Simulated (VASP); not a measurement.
# TaSi27C26 (a cell with a defect) in VASP: electric field gradients with PBE

Aim: the electric field gradients of TaSi27C26 (a cell with a defect) with PBE.

Program: VASP 6.6.1. These are calculated values, not measurements. Logs are shortened: lines on timing, memory, paths and dates and some standing lists are left out, and cuts for length are marked.

### 1 The cell of the first run

The cell holds a defect, 54 atoms: a = 9.245 Å, b = 9.245 Å, c = 9.245 Å, α = 60.00°, β = 60.00°, γ = 60.00°.

### 2 Electric field gradients, PBE, collinear spin

INCAR reads:

```
SYSTEM = TaSi27C26
PREC = Accurate
ENCUT = 520
EDIFF = 1E-8
ISMEAR = -1
SIGMA = 0.01
LREAL = Auto
LASPH = .TRUE.
NELM = 150
ALGO = Normal
ISIF = 2
LWAVE = .FALSE.
LCHARG = .FALSE.
ISPIN = 2
MAGMOM = 0 0 0 0 0 0 0 0 0 0 0 0 0 0 0 0 0 0 0 0 0 0 0 0 0 0 0 1 0 0 0 0 0 0 0 0 0 0 0 0 0 0 0 0 0 0 0 0 0 0 0 0 0 0
LORBIT = 11
LMAXMIX = 4
GGA = PE
LEFG = .TRUE.
NBANDS = 148
LUSENCCL = .FALSE.
```

KPOINTS reads:

```
Automatic mesh
0
G
  3 3 3
  0 0 0
```

POSCAR reads:

```
TaSi27C26
1.0
    0.0000000000      6.5370000000      6.5370000000
    6.5370000000      0.0000000000      6.5370000000
    6.5370000000      6.5370000000      0.0000000000
Si Ta C
27 1 26
Direct
    0.0000000000      0.0000000000      0.0000000000
    0.0000000000      0.0000000000      0.3333333333
    0.0000000000      0.0000000000      0.6666666667
    0.0000000000      0.3333333333      0.0000000000
    0.0000000000      0.3333333333      0.3333333333
    0.0000000000      0.3333333333      0.6666666667
    0.0000000000      0.6666666667      0.0000000000
    0.0000000000      0.6666666667      0.3333333333
    0.0000000000      0.6666666667      0.6666666667
    0.3333333333      0.0000000000      0.0000000000
    0.3333333333      0.0000000000      0.3333333333
    0.3333333333      0.0000000000      0.6666666667
    0.3333333333      0.3333333333      0.0000000000
    0.3333333333      0.3333333333      0.3333333333
    0.3333333333      0.3333333333      0.6666666667
    0.3333333333      0.6666666667      0.0000000000
    0.3333333333      0.6666666667      0.3333333333
    0.3333333333      0.6666666667      0.6666666667
    0.6666666667      0.0000000000      0.0000000000
    0.6666666667      0.0000000000      0.3333333333
    0.6666666667      0.0000000000      0.6666666667
    0.6666666667      0.3333333333      0.0000000000
    0.6666666667      0.3333333333      0.3333333333
    0.6666666667      0.3333333333      0.6666666667
    0.6666666667      0.6666666667      0.0000000000
    0.6666666667      0.6666666667      0.3333333333
    0.6666666667      0.6666666667      0.6666666667
    0.0833333333      0.0833333333      0.0833333333
    0.0833333333      0.0833333333      0.4166666667
    0.0833333333      0.0833333333      0.7500000000
    0.0833333333      0.4166666667      0.0833333333
    0.0833333333      0.4166666667      0.4166666667
    0.0833333333      0.4166666667      0.7500000000
    0.0833333333      0.7500000000      0.0833333333
    0.0833333333      0.7500000000      0.4166666667
    0.0833333333      0.7500000000      0.7500000000
    0.4166666667      0.0833333333      0.0833333333
    0.4166666667      0.0833333333      0.4166666667
    0.4166666667      0.0833333333      0.7500000000
    0.4166666667      0.4166666667      0.0833333333
    0.4166666667      0.4166666667      0.4166666667
    0.4166666667      0.4166666667      0.7500000000
    0.4166666667      0.7500000000      0.0833333333
    0.4166666667      0.7500000000      0.4166666667
    0.4166666667      0.7500000000      0.7500000000
    0.7500000000      0.0833333333      0.0833333333
    0.7500000000      0.0833333333      0.4166666667
    0.7500000000      0.0833333333      0.7500000000
    0.7500000000      0.4166666667      0.0833333333
    0.7500000000      0.4166666667      0.4166666667
    0.7500000000      0.4166666667      0.7500000000
    0.7500000000      0.7500000000      0.0833333333
    0.7500000000      0.7500000000      0.4166666667
    0.7500000000      0.7500000000      0.7500000000
```

Potentials or basis: VASP PAW PBE potentials, release 64 (Si, Ta_pv, C).

The run is started by

```
> cat potpaw_PBE.64/Si/POTCAR potpaw_PBE.64/Ta_pv/POTCAR potpaw_PBE.64/C/POTCAR > POTCAR
> mpirun -np 1 vasp_std > vasp.out
```

OUTCAR:

```text
SYSTEM = TaSi27C26
   PREC = Accurate
   ENCUT = 520
   EDIFF = 1E-8
   ISMEAR = -1
   LREAL = Auto
   LASPH = .TRUE.
   NELM = 150
   ISIF = 2
   ISPIN = 2
   LORBIT = 11
   GGA = PE

 ion  position               nearest neighbor table
   1  0.000  0.000  0.000-  28 1.89  30 1.89  34 1.89  46 1.89   7 3.08   8 3.08  10 3.08  12 3.08
                            16 3.08  19 3.08  20 3.08  22 3.08   2 3.08   3 3.08   4 3.08   6 3.08
   2  0.000  0.000  0.333-  28 1.89  29 1.89  35 1.89  47 1.89  10 3.08  11 3.08  17 3.08  20 3.08
                            23 3.08   1 3.08   4 3.08   5 3.08   8 3.08  21 3.08   9 3.08   3 3.08
   3  0.000  0.000  0.667-  30 1.89  29 1.89  36 1.89  48 1.89  12 3.08  18 3.08  19 3.08  21 3.08
                            24 3.08   1 3.08   6 3.08   7 3.08   9 3.08  11 3.08   5 3.08   2 3.08
   4  0.000  0.333  0.000-  28 1.89  31 1.89  33 1.89  49 1.89  10 3.08  13 3.08  15 3.08  22 3.08
                            23 3.08   1 3.08   2 3.08   5 3.08   6 3.08   9 3.08  25 3.08   7 3.08
   5  0.000  0.333  0.333-  29 1.89  31 1.89  50 1.89  32 1.89  14 3.08  23 3.08   2 3.08   4 3.08
                            11 3.08  13 3.08   3 3.08   7 3.08  24 3.08  26 3.08   6 3.08   8 3.08
   6  0.000  0.333  0.667-  30 1.89  32 1.89  33 1.89  51 1.89  15 3.08  22 3.08  24 3.08   1 3.08
                             3 3.08   4 3.08  12 3.08  14 3.08  27 3.08   8 3.08   9 3.08   5 3.08
   7  0.000  0.667  0.000-  34 1.89  31 1.89  36 1.89  52 1.89  16 3.08  18 3.08  19 3.08  25 3.08
                            26 3.08   1 3.08   3 3.08   8 3.08   9 3.08  13 3.08   5 3.08   4 3.08
   8  0.000  0.667  0.333-  32 1.89  34 1.89  35 1.89  53 1.89  17 3.08  20 3.08  26 3.08   1 3.08
                             2 3.08   7 3.08  16 3.08  14 3.08  27 3.08   5 3.08   9 3.08   6 3.08
   9  0.000  0.667  0.667-  36 1.89  35 1.89  33 1.89  54 1.89  25 3.08  27 3.08   3 3.08   7 3.08
[... 62 lines left out ...]
  53  0.750  0.750  0.417-   8 1.89  20 1.89  26 1.89  27 1.89
  54  0.750  0.750  0.750-  27 1.89  21 1.89  25 1.89   9 1.89

  LATTYP: Found a face centered cubic cell.
 ALAT       =    13.0740000000

  Lattice vectors:

 A1 = (   0.0000000000,   6.5370000000,   6.5370000000)
 A2 = (   6.5370000000,   0.0000000000,   6.5370000000)
 A3 = (   6.5370000000,   6.5370000000,   0.0000000000)

Analysis of symmetry for initial positions (statically):
=====================================================================
 Subroutine PRICEL returns:
 Original cell was already a primitive cell.

 Routine SETGRP: Setting up the symmetry group for a
 face centered cubic supercell.

 Subroutine GETGRP returns: Found 24 space group operations
 (whereof  6 operations were pure point group operations)
 out of a pool of 48 trial point group operations.

The static configuration has the point symmetry C_3v.
 The point group associated with its full space group is T_d .

Analysis of symmetry for dynamics (positions and initial velocities):
[... 1304 lines left out ...]
      4.35800      2.17900      2.17900         0.052163     -0.033154     -0.033154
      6.53700      4.35800      2.17900         0.033154     -0.052163     -0.033154
[... 46 lines left out ...]
      7.62650      7.62650      9.80550         0.000000      0.000000      0.059847
      9.80550      9.80550      9.80550         0.015975      0.015975      0.015975
 -----------------------------------------------------------------------------------
    total drift:                               -0.000005     -0.000005     -0.000005

  FREE ENERGIE OF THE ION-ELECTRON SYSTEM (eV)
  ---------------------------------------------------
  free  energy   TOTEN  =      -384.2984007364 eV

  energy  without entropy=     -384.2919592384  energy(sigma->0) =     -384.29517999

 Electric field gradients (V/A^2)
---------------------------------------------------------------------
 ion       V_xx      V_yy      V_zz      V_xy      V_xz      V_yz
---------------------------------------------------------------------
   1       0.000    -0.000     0.000   -18.819   -18.819   -18.819
   2       0.000     0.000    -0.000   -18.819    18.819    18.819
   3       3.073     3.073    -6.146     6.184    -0.000    -0.000
   4       0.000    -0.000     0.000    18.819   -18.819    18.819
   5       0.419    -0.209    -0.209     0.488     0.488    -0.566
   6      -0.209     0.419    -0.209     0.488     0.566    -0.488
[... 46 lines left out ...]
  53      -0.068    -0.068     0.135    -0.009     0.000     0.000
  54      -0.000    -0.000     0.000    -0.220    -0.220    -0.220
---------------------------------------------------------------------

 Electric field gradients after diagonalization (V/A^2)
 (convention: |V_zz| > |V_xx| > |V_yy|)
----------------------------------------------------------------------
 ion       V_xx      V_yy      V_zz     asymmetry (V_yy - V_xx)/ V_zz
----------------------------------------------------------------------
   1      18.819    18.819   -37.638       0.000
   2      18.819    18.819   -37.638       0.000
   3      -6.146    -3.111     9.257       0.328
   4      18.819    18.819   -37.638       0.000
   5       0.735     0.357    -1.091       0.346
   6       0.735     0.357    -1.091       0.347
[... 46 lines left out ...]
  53      -0.076    -0.059     0.135       0.128
  54       0.220     0.220    -0.440       0.000
----------------------------------------------------------------------

           NMR quadrupolar parameters

 Cq : quadrupolar parameter    Cq=e*Q*V_zz/h
 eta: asymmetry parameters     (V_yy - V_xx)/ V_zz
 Q  : nuclear electric quadrupole moment in mb (millibarn)
----------------------------------------------------------------------
 ion       Cq(MHz)       eta       Q (mb)
----------------------------------------------------------------------
   1      -0.091       0.000       1.000
   2      -0.091       0.000       1.000
   3       0.022       0.328       1.000
   4      -0.091       0.000       1.000
   5      -0.003       0.346       1.000
   6      -0.003       0.347       1.000
[... 46 lines left out ...]
  53       0.000       0.128       1.000
  54      -0.001       0.000       1.000
----------------------------------------------------------------------

 total charge

# of ion       s       p       d       tot
------------------------------------------
    1        0.808   1.104   0.000   1.912
    2        0.808   1.104   0.000   1.912
    3        0.711   0.962   0.000   1.673
    4        0.808   1.104   0.000   1.912
    5        0.709   0.970   0.000   1.678
    6        0.709   0.970   0.000   1.678
[... 46 lines left out ...]
   53        0.837   1.708   0.000   2.545
   54        0.838   1.707   0.000   2.545
--------------------------------------------------
tot         42.088  76.947   4.325 123.359

 magnetization (x)

# of ion       s       p       d       tot
------------------------------------------
    1        0.012   0.065   0.000   0.077
    2        0.012   0.065   0.000   0.077
    3        0.000   0.011   0.000   0.012
    4        0.012   0.065   0.000   0.077
    5       -0.000  -0.000   0.000  -0.000
    6       -0.000  -0.000   0.000  -0.000
[... 46 lines left out ...]
   53       -0.000  -0.000   0.000  -0.000
   54       -0.000   0.001   0.000   0.001
--------------------------------------------------
tot          0.154   0.894   1.288   2.336
```

Run time: 5.4 min. Hardware: 1 × NVIDIA H100 80GB with 1 thread of AMD EPYC 7R13 (Zen 3), shared host; peak memory 1.9 GiB.

What came out:

- Free energy: -384.2984 eV
- Pressure: 17.1 GPa
- Largest force: 16.922 eV/Å
- Band gap on the k mesh: zero (filled and empty bands overlap)
- Net moment: 3.00 μB per cell
- Site moments: Si +0.08, +0.01, -0.00 (each value once); Ta +1.36; C +0.05, -0.00, +0.00 (each value once) μB
- Largest electric field gradient by atom: Si -37.6, +9.3, -1.1, +0.0, -0.1 (each value once); Ta -0.0; C +9.4, -0.2, -0.4, +0.1 (each value once) V/Å²
- Valence electrons inside the program's atomic spheres: Si 1.91, 1.67, 1.68 (each value once); Ta 11.08; C 2.54

Forces in eV/Å, atoms in the order of the input:
```
Si  -9.770 -9.770 -9.770
Si   9.770  9.770 -9.770
Si   0.000  0.000 -0.332
Si   9.770 -9.770  9.770
Si   0.052 -0.033 -0.033
Si   0.033 -0.052 -0.033
Si   0.000 -0.332  0.000
Si   0.033 -0.033 -0.052
Si   0.332  0.000  0.000
Si  -9.770  9.770  9.770
Si  -0.033  0.052 -0.033
Si  -0.052  0.033 -0.033
Si  -0.033 -0.033  0.052
Si   0.000  0.000  0.000
Si   0.033  0.033  0.052
Si  -0.052 -0.033  0.033
Si   0.033  0.052  0.033
Si   0.007 -0.007 -0.007
Si  -0.332  0.000  0.000
Si  -0.033  0.033 -0.052
Si   0.000  0.332  0.000
Si  -0.033 -0.052  0.033
Si   0.052  0.033  0.033
Si  -0.007  0.007 -0.007
Si   0.000  0.000  0.332
Si  -0.007 -0.007  0.007
Si   0.007  0.007  0.007
Ta   0.000  0.000  0.000
C    0.360  0.360  0.369
C   -0.360 -0.360  0.369
C    0.360  0.369  0.360
C   -0.020  0.020  0.020
C   -0.369 -0.360  0.360
C   -0.360  0.369 -0.360
C   -0.369  0.360 -0.360
C    0.016 -0.016 -0.016
C    0.369  0.360  0.360
C    0.020 -0.020  0.020
C   -0.360 -0.369  0.360
C    0.020  0.020 -0.020
C   -0.020 -0.020 -0.020
C    0.000  0.000 -0.060
C   -0.360  0.360 -0.369
C    0.000 -0.060  0.000
C    0.060  0.000  0.000
C    0.369 -0.360 -0.360
C    0.360 -0.369 -0.360
C   -0.016  0.016 -0.016
C    0.360 -0.360 -0.369
C   -0.060  0.000  0.000
C    0.000  0.060  0.000
C   -0.016 -0.016  0.016
C    0.000  0.000  0.060
C    0.016  0.016  0.016
```

Levels at points of the mesh, in eV from the Fermi level:
Spin up:
| k point | band 110 | band 111 | band 112 | band 113 | band 114 | band 115 | band 116 | band 117 |
| --- | --- | --- | --- | --- | --- | --- | --- | --- |
| (0.00, 0.00, 0.00) | -0.92 | -0.62 | -0.62 | -0.62 | 2.14 | 2.14 | 2.14 | 2.44 |
Spin down:
| k point | band 107 | band 108 | band 109 | band 110 | band 111 | band 112 | band 113 | band 114 |
| --- | --- | --- | --- | --- | --- | --- | --- | --- |
| (0.00, 0.00, 0.00) | -0.61 | -0.61 | -0.38 | -0.38 | -0.38 | -0.36 | -0.36 | 2.18 |

Electric field gradients, principal values (V/Å²):
| atom | least | middle | greatest (by size) |
| --- | --- | --- | --- |
| 1 Si | 18.819 | 18.819 | -37.638 |
| 2 Si | 18.819 | 18.819 | -37.638 |
| 3 Si | -3.111 | -6.146 | 9.257 |
| 4 Si | 18.819 | 18.819 | -37.638 |
| 5 Si | 0.357 | 0.735 | -1.091 |
| 6 Si | 0.357 | 0.735 | -1.091 |
| 7 Si | -3.111 | -6.146 | 9.257 |
| 8 Si | 0.357 | 0.735 | -1.091 |
| 9 Si | -3.111 | -6.146 | 9.257 |
| 10 Si | 18.819 | 18.819 | -37.638 |
| 11 Si | 0.357 | 0.735 | -1.091 |
| 12 Si | 0.357 | 0.735 | -1.091 |
| 13 Si | 0.357 | 0.735 | -1.091 |
| 14 Si | 0.000 | 0.000 | 0.000 |
| 15 Si | 0.357 | 0.735 | -1.091 |
| 16 Si | 0.357 | 0.735 | -1.091 |
| 17 Si | 0.357 | 0.735 | -1.091 |
| 18 Si | 0.064 | 0.064 | -0.127 |
| 19 Si | -3.111 | -6.146 | 9.257 |
| 20 Si | 0.357 | 0.735 | -1.091 |
| 21 Si | -3.111 | -6.146 | 9.257 |
| 22 Si | 0.357 | 0.735 | -1.091 |
| 23 Si | 0.357 | 0.735 | -1.091 |
| 24 Si | 0.064 | 0.064 | -0.127 |
| 25 Si | -3.111 | -6.146 | 9.257 |
| 26 Si | 0.064 | 0.064 | -0.127 |
| 27 Si | 0.064 | 0.064 | -0.127 |
| 28 Ta | 0.000 | 0.000 | -0.001 |
| 29 C | -4.117 | -5.272 | 9.388 |
| 30 C | -4.117 | -5.271 | 9.388 |
| 31 C | -4.117 | -5.272 | 9.388 |
| 32 C | 0.124 | 0.124 | -0.248 |
| 33 C | -4.116 | -5.271 | 9.388 |
| 34 C | -4.117 | -5.271 | 9.388 |
| 35 C | -4.116 | -5.271 | 9.388 |
| 36 C | 0.220 | 0.221 | -0.441 |
| 37 C | -4.117 | -5.272 | 9.388 |
| 38 C | 0.124 | 0.124 | -0.248 |
| 39 C | -4.116 | -5.271 | 9.388 |
| 40 C | 0.124 | 0.124 | -0.248 |
| 41 C | 0.124 | 0.124 | -0.247 |
| 42 C | -0.058 | -0.077 | 0.135 |
| 43 C | -4.116 | -5.271 | 9.388 |
| 44 C | -0.058 | -0.077 | 0.135 |
| 45 C | -0.059 | -0.076 | 0.135 |
| 46 C | -4.117 | -5.271 | 9.388 |
| 47 C | -4.116 | -5.271 | 9.388 |
| 48 C | 0.220 | 0.221 | -0.441 |
| 49 C | -4.116 | -5.271 | 9.388 |
| 50 C | -0.058 | -0.077 | 0.135 |
| 51 C | -0.059 | -0.076 | 0.135 |
| 52 C | 0.220 | 0.221 | -0.441 |
| 53 C | -0.059 | -0.076 | 0.135 |
| 54 C | 0.220 | 0.220 | -0.440 |

Caveat: without QUAD_EFG the Cq values of the log hold for a quadrupole moment of 1 mb, not for the nuclei; spin-orbit coupling is left out, which moves the levels of the heavy elements.
